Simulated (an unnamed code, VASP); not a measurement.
**Ca4BeBi: VASP beside the unnamed code**

```xyz
6
Lattice="0.0000 4.6834 4.6834 4.6834 0.0000 4.6834 4.6834 4.6834 0.0000" Properties=species:S:1:pos:R:3 pbc="T T T"
Ca    3.5071    5.8597    5.8597
Ca    3.5071    3.5071    3.5071
Ca    5.8597    3.5071    5.8597
Ca    5.8597    5.8597    3.5071
Be    7.0251    7.0251    7.0251
Bi    0.0000    0.0000    0.0000
```

Alike in both runs: functional PBE; k mesh 8 × 8 × 8; occupations gaussian, width 0.1 eV; no spin polarisation.

The unnamed code relaxed the structure, and its values are those at the end. VASP's run is a single point on that final structure, the one shown.

```csv
,VASP,unnamed code
version,VASP 6.6.1,unnamed code
potentials or method,"VASP PAW PBE potentials, release 64 (Ca_sv, Be, Bi_d)","scalar-relativistic, plane waves, PAW"
plane-wave cutoff (eV),520,420
valence electrons in the cell,57,57
```

```tsv
	VASP	unnamed code	unnamed code less VASP
gap on the k mesh at the Fermi level (eV)	none	none	-
pressure (GPa)	0.0	0.0	0.00
rms of the force components (eV/Å)	0.008	0.007	-0.0007
```

A gap of «none» marks a metal or a gap that the smearing closes.

Spin-orbit coupling is off throughout.

Cost of the runs:

|  | VASP | unnamed code |
| --- | --- | --- |
| wall time | not given | 35 s |
| run on | 1 core | 1 thread |
| processor | virtual AMD Turin | Arm Neoverse V2 |
| launch command | `mpirun -np 1 vasp_std > vasp.out` | `dft run input.yaml --threads 1 --pin off --max-ram 2560MiB --backend cpu --events-out ev --progress --plain --runs-dir out` |

Each time is that of a single run on a shared host, so it is rough. The unnamed code's time covers its whole relaxation, of 2 steps. The unnamed code was a development build.
